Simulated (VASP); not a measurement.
Crystal: Ho4S.

```
Ho S
1.0
    -3.32260    3.32260    3.32260
     3.32260   -3.32260    3.32260
     3.32260    3.32260   -3.32260
Ho S
4 1
Direct
  0.00000 0.65750 0.00000
  0.34250 0.34250 0.34250
  0.00000 0.00000 0.65750
  0.65750 0.00000 0.00000
  0.00000 0.00000 0.00000
```

The cell was generated, and may not be a known phase.

```yaml
Program: VASP 6.6.1
Task: relaxation of cell and atoms
Functional: PBE
Potentials_or_basis: VASP PAW PBE potentials, release 64 (Ho_3, S), 4f in core
Cutoff: 500 eV
k_mesh: 4 × 4 × 4
Occupations: gaussian, width 0.2 eV
Spin: no spin polarisation
```

At the start: pressure 42.8 GPa; volume 29.34 Å³/atom.

Task: How do energy, volume and symmetry change on relaxing?

Result: Over 28 steps the energy falls by 2929.6 meV/atom and the volume is 28.38 Å³/atom (-3.3 %); space group I-43m (No. 217, to 0.1 Å) before, Im-3m (No. 229, to 0.1 Å).

The path:
| step | energy change (eV) | largest force (eV/Å) | pressure (GPa) | volume (Å³) |
| --- | --- | --- | --- | --- |
| 1 | 0.0000 | 15.9256 | 42.77 | 146.72 |
| 2 | -4.2556 | 0.3115 | -5.70 | 383.87 |
| 3 | -6.1847 | 0.4870 | -6.63 | 338.46 |
| 4 | -8.0276 | 0.5996 | -7.27 | 301.17 |
| 5 | -12.2831 | 0.0065 | -5.02 | 214.78 |
| 6 | -12.1798 | 2.3117 | 3.25 | 178.59 |
| 7 | -12.6094 | 0.5875 | -2.82 | 199.61 |
| 8 | -12.6266 | 0.8715 | -1.78 | 194.69 |
| 9 | -12.6276 | 0.8062 | -2.02 | 195.74 |
| 10 | -12.8626 | 0.9307 | -1.20 | 185.28 |
| 11 | -13.3065 | 1.5875 | 2.60 | 156.14 |
| 12 | -11.8050 | 2.5000 | 26.22 | 107.34 |
| 13 | -13.1720 | 1.9877 | 5.08 | 148.19 |
| 14 | -13.2575 | 1.9582 | 5.03 | 146.89 |
| 15 | -13.5020 | 1.8390 | 5.00 | 143.04 |
| 16 | -13.8986 | 1.4931 | 5.51 | 135.54 |
| 17 | -14.0403 | 0.5015 | 10.10 | 121.34 |
| 18 | -14.1114 | 0.9652 | 7.63 | 126.75 |
| 19 | -14.3433 | 0.7501 | 4.82 | 131.64 |
| 20 | -14.5622 | 0.4100 | 0.23 | 142.34 |
| 21 | -14.5681 | 0.3639 | -0.42 | 144.28 |
| 22 | -14.5683 | 0.3557 | -0.54 | 144.65 |
| 23 | -14.5785 | 0.3349 | -0.49 | 144.29 |
| 24 | -14.6051 | 0.2718 | -0.29 | 143.24 |
| 25 | -14.6383 | 0.1373 | 0.21 | 141.14 |
| 26 | -14.6092 | 0.1920 | 1.72 | 137.00 |
| 27 | -14.6439 | 0.0602 | 0.54 | 140.02 |
| 28 | -14.6481 | 0.0174 | -0.10 | 141.90 |

Final structure:
```xyz
5
Lattice="-3.2858 3.2858 3.2858 3.2858 -3.2858 3.2858 3.2858 3.2858 -3.2858" Properties=species:S:1:pos:R:3 pbc="T T T"
Ho    1.6456   -1.6456    1.6456
Ho    1.6402    1.6402    1.6402
Ho    1.6456    1.6456   -1.6456
Ho   -1.6456    1.6456    1.6456
S     0.0000    0.0000    0.0000
```

Caveat: the run has no spin polarisation.

Time and hardware: the PBE cell relaxation behind this (5 atoms in its input) took 9.9 min on one MPI rank of Intel Xeon 6975P-C (Granite Rapids). The command was `mpirun -np 1 vasp_std > vasp.out`. The host was shared, so the time is rough.
